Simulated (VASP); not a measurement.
Here is a VASP 6.6.1 calculation.

Contents of INCAR:

```
SYSTEM = B3As4
PREC = Accurate ; ENCUT = 500
EDIFF = 1E-6 ; ISMEAR = 0
SIGMA = 0.2 ; LREAL = .False.
LASPH = .True. ; NELM = 120
ALGO = Normal ; ISIF = 2
LWAVE = .False. ; LCHARG = .False.
GGA = PE ; NBANDS = 24
GGA_COMPAT = .False.
```

The input KPOINTS:

```
Automatic mesh
0
Gamma
  4 4 4
  0 0 0
```

File POSCAR:

```
B3As4
1.0
   -2.2196790444      2.2196790444      5.2548379682
    2.2196790444     -2.2196790444      5.2548379682
    2.2196790444      2.2196790444     -5.2548379682
B As
3 4
Direct
    0.8268793295      0.8268793295      0.0000000000
    0.1731206705      0.1731206705      0.0000000000
    0.0000000000      0.0000000000      0.0000000000
    0.5000000000      0.0000000000      0.5000000000
    0.0000000000      0.5000000000      0.5000000000
    0.7500000000      0.2500000000      0.5000000000
    0.2500000000      0.7500000000      0.5000000000
```

Potentials or basis: VASP PAW PBE potentials, release 64 (B, As).

Command:

```sh
$ cat potpaw_PBE.64/B/POTCAR potpaw_PBE.64/As/POTCAR > POTCAR
$ mpirun -np 1 vasp_std > vasp.out
```

(1) What does it give for the largest force?

(2) What does it give for the band gap on the k mesh?

(3) What does it give for the pressure?

## Answers

(1) 0.062 eV/Å.

(2) zero (an odd number of electrons rules out a gap without spin polarisation).

(3) -0.2 GPa.

Caveat: the k points lie up to 0.38 Å⁻¹ apart, too coarse for converged energies and pressures of a metal; an odd number of electrons without spin polarisation forces a metal; a magnetic or distorted state may lie lower.

The PBE single point behind this (7 atoms in its input) needed 51 s (wall time) on one MPI rank of Intel Xeon 8481C. The host was shared with other jobs, which can slow a run.
